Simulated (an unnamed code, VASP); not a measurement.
# Two plane-wave programs on Na2VCdC6N6

File INCAR:

```
PREC = Accurate
ENCUT = 520
EDIFF = 1E-6
ISMEAR = 0
SIGMA = 0.1
LREAL = Auto
LASPH = T
NELM = 150
ALGO = Normal
ISIF = 2
LWAVE = F
LCHARG = F
ISPIN = 2
MAGMOM = 0 0 2 0 0 0 0 0 0 0 0 0 0 0 0 0
LORBIT = 11
LMAXMIX = 4
GGA = PE
NBANDS = 64
```

KPOINTS

```
Automatic mesh
0
Gamma
  4 4 4
```

File POSCAR:

```
Na2VCdC6N6
1.0
    0.0000000000      5.1845000000      5.1845000000
    5.1845000000      0.0000000000      5.1845000000
    5.1845000000      5.1845000000      0.0000000000
Na V Cd C N
2 1 1 6 6
Direct
    0.2500000000      0.2500000000      0.2500000000
    0.7500000000      0.7500000000      0.7500000000
    0.0000000000      0.0000000000      0.0000000000
    0.5000000000      0.5000000000      0.5000000000
    0.8151220000      0.1848780000      0.1848780000
    0.1848780000      0.8151220000      0.1848780000
    0.1848780000      0.1848780000      0.8151220000
    0.1848780000      0.8151220000      0.8151220000
    0.8151220000      0.1848780000      0.8151220000
    0.8151220000      0.8151220000      0.1848780000
    0.7022856600      0.2977143400      0.2977143400
    0.2977143400      0.7022856600      0.2977143400
    0.2977143400      0.2977143400      0.7022856600
    0.2977143400      0.7022856600      0.7022856600
    0.7022856600      0.2977143400      0.7022856600
    0.7022856600      0.7022856600      0.2977143400
```

Input for the unnamed code:

```yaml
crystal:
  lattice:
    - [0.0, 5.1845, 5.1845]
    - [5.1845, 0.0, 5.1845]
    - [5.1845, 5.1845, 0.0]
  atoms:
    - { symbol: Na, position: [0.25, 0.25, 0.25] }
    - { symbol: Na, position: [0.75, 0.75, 0.75] }
    - { symbol: V, position: [0.0, 0.0, 0.0], spin: 2.0 }
    - { symbol: Cd, position: [0.5, 0.5, 0.5] }
    - { symbol: C, position: [0.815122, 0.184878, 0.184878] }
    - { symbol: C, position: [0.184878, 0.815122, 0.184878] }
    - { symbol: C, position: [0.184878, 0.184878, 0.815122] }
    - { symbol: C, position: [0.184878, 0.815122, 0.815122] }
    - { symbol: C, position: [0.815122, 0.184878, 0.815122] }
    - { symbol: C, position: [0.815122, 0.815122, 0.184878] }
    - { symbol: "N", position: [0.70228566, 0.29771434, 0.29771434] }
    - { symbol: "N", position: [0.29771434, 0.70228566, 0.29771434] }
    - { symbol: "N", position: [0.29771434, 0.29771434, 0.70228566] }
    - { symbol: "N", position: [0.29771434, 0.70228566, 0.70228566] }
    - { symbol: "N", position: [0.70228566, 0.29771434, 0.70228566] }
    - { symbol: "N", position: [0.70228566, 0.70228566, 0.29771434] }
basis:
  ecutwfc: 420
kpoints:
  mp_grid: { grid: [4, 4, 4] }
hamiltonian:
  xc: pbe
scf:
  occupations: { method: gaussian, width: 0.1 }
  lower_state_search: "off"
output:
  forces: true
  stress: true
  eigenvalues: true
  populations: true
magnetization:
  spin_polarized: true
```

Alike in both runs: task single point; functional PBE; k mesh 4 × 4 × 4; occupations gaussian, width 0.1 eV; collinear spin.

```csv
,VASP,unnamed code
version,VASP 6.6.1,unnamed code
potentials or method,"VASP PAW PBE potentials, release 64 (Na_pv, V_sv, Cd, C, N)","scalar-relativistic, plane waves, PAW"
plane-wave cutoff (eV),520,420
valence electrons in the cell,93,105
```

```tsv
	VASP	unnamed code	unnamed code less VASP
gap on the k mesh at the Fermi level (eV)	0.72	0.72	-0.004
least direct gap on the mesh (eV)	0.74	0.74	-0.004
pressure (GPa)	14.9	14.2	-0.70
rms of the force components (eV/Å)	0.561	0.717	+0.1564
net moment per atom (μB)	0.19	0.19	0.000
size of the moment on the site where the two differ most (μB)	1.74	1.23	-0.503
```

Site moments also hang on the region over which each program counts them. Atom by atom the forces differ by 0.162 eV/Å (rms over components). VASP's potentials hold 93 valence electrons a cell and the unnamed code's 105, so a difference there can come from the potentials and not from the codes.

Noted on VASP's run: the standard files for N, O and F lose accuracy on very short bonds.

How long it took:

|  | unnamed code | VASP |
| --- | --- | --- |
| wall time | 31 s | not given |
| run on | 1 thread | 1 core |
| processor | Intel Xeon Platinum 8259CL (Skylake/Cascade Lake) | AMD EPYC 7R43 (Zen 3) |
| launch command | `dft run input.yaml --threads 1 --pin off --max-ram 2560MiB --backend cpu --events-out ev --progress --plain --runs-dir out` | `mpirun -np 1 vasp_std > vasp.out` |

Each time is that of a single run on a host shared with other jobs, which can slow it. A run may also have computed things that aren't shown. The unnamed code was a development build. These times show the scale of the cost.
